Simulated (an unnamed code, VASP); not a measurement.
**One calculation of Be2ZnSe3, two programs**

The input INCAR:

```
SYSTEM = Be2ZnSe3
ALGO = Normal
EDIFF = 1E-6
ENCUT = 600
GGA = PE
GGA_COMPAT = .FALSE.
ISIF = 2
ISMEAR = -1
LASPH = .TRUE.
LCHARG = .FALSE.
LREAL = .FALSE.
LWAVE = .FALSE.
NBANDS = 26
NELM = 120
PREC = Accurate
SIGMA = 0.1
```

Contents of KPOINTS:

```
k-points
0
G
  8 8 12
  0 0 0
```

The input POSCAR:

```
Be2ZnSe3
1.0
    3.0910267201     -5.5989395734      0.0000000000
    3.0910267201      5.5989395734      0.0000000000
    0.0000000000      0.0000000000      3.3584273403
Be Zn Se
2 1 3
Direct
    0.5000000000      0.0000000000      0.5000000000
    0.0000000000      0.5000000000      0.5000000000
    0.0000000000      0.0000000000      0.0000000000
    0.7939250831      0.2060749169      0.0000000000
    0.2060749169      0.7939250831      0.0000000000
    0.5000000000      0.5000000000      0.5000000000
```

Input for the unnamed code:

```yaml
crystal:
  lattice:
    - [3.0910267201, -5.5989395734, 0.0]
    - [3.0910267201, 5.5989395734, 0.0]
    - [0.0, 0.0, 3.3584273403]
  atoms:
    - { symbol: Be, position: [0.5, 0.0, 0.5] }
    - { symbol: Be, position: [0.0, 0.5, 0.5] }
    - { symbol: Zn, position: [0.0, 0.0, 0.0] }
    - { symbol: Se, position: [0.7939250831, 0.2060749169, 0.0] }
    - { symbol: Se, position: [0.2060749169, 0.7939250831, 0.0] }
    - { symbol: Se, position: [0.5, 0.5, 0.5] }
basis:
  ecutwfc: 420
kpoints:
  mp_grid: { grid: [8, 8, 12] }
hamiltonian:
  xc: pbe
scf:
  occupations: { method: fermi_dirac, width: 0.001 }
output:
  forces: true
  eigenvalues: true
  stress: true
```

Alike in both runs: task single point; functional PBE; k mesh 8 × 8 × 12; no spin polarisation.

|  | VASP | unnamed code |
| --- | --- | --- |
| version | VASP 6.6.1 | unnamed code |
| potentials or method | VASP PAW PBE potentials, release 64 (Be, Zn, Se) | scalar-relativistic, plane waves, PAW |
| plane-wave cutoff (eV) | 600 | 420 |
| occupations | fermi-dirac, width 0.1 eV | fermi-dirac, width 0.001 eV |
| valence electrons in the cell | 34 | 64 |

|  | VASP | unnamed code | unnamed code less VASP |
| --- | --- | --- | --- |
| gap on the k mesh at the Fermi level (eV) | none | none | - |
| pressure (GPa) | 0.2 | 0.0 | -0.17 |
| traceless stress, the component that is largest in VASP (GPa) | -0.06 | -0.06 | +0.004 |
| rms of the force components (eV/Å) | 0.010 | 0.004 | -0.0064 |

Atom by atom the forces differ by 0.006 eV/Å (rms over components). A gap of «none» marks a metal or a gap that the smearing closes. VASP's potentials hold 34 valence electrons a cell and the unnamed code's 64, so a difference there can come from the potentials and not from the codes.

How long it took:

|  | unnamed code | VASP |
| --- | --- | --- |
| wall time | 11 s | not given |
| run on | 1 thread | 1 core |
| processor | AMD EPYC 9R45 (Zen 5) | virtual AMD Turin |
| launch command | `dft run input.yaml --threads 1 --pin off --max-ram 2560MiB --backend cpu --events-out ev --progress --plain --runs-dir out` | `mpirun -np 1 vasp_std > vasp.out` |

Each run was timed once on a host shared with other jobs, which can slow it. A time includes anything else that the run computed. The unnamed code was a development build. These times show the scale of the cost.
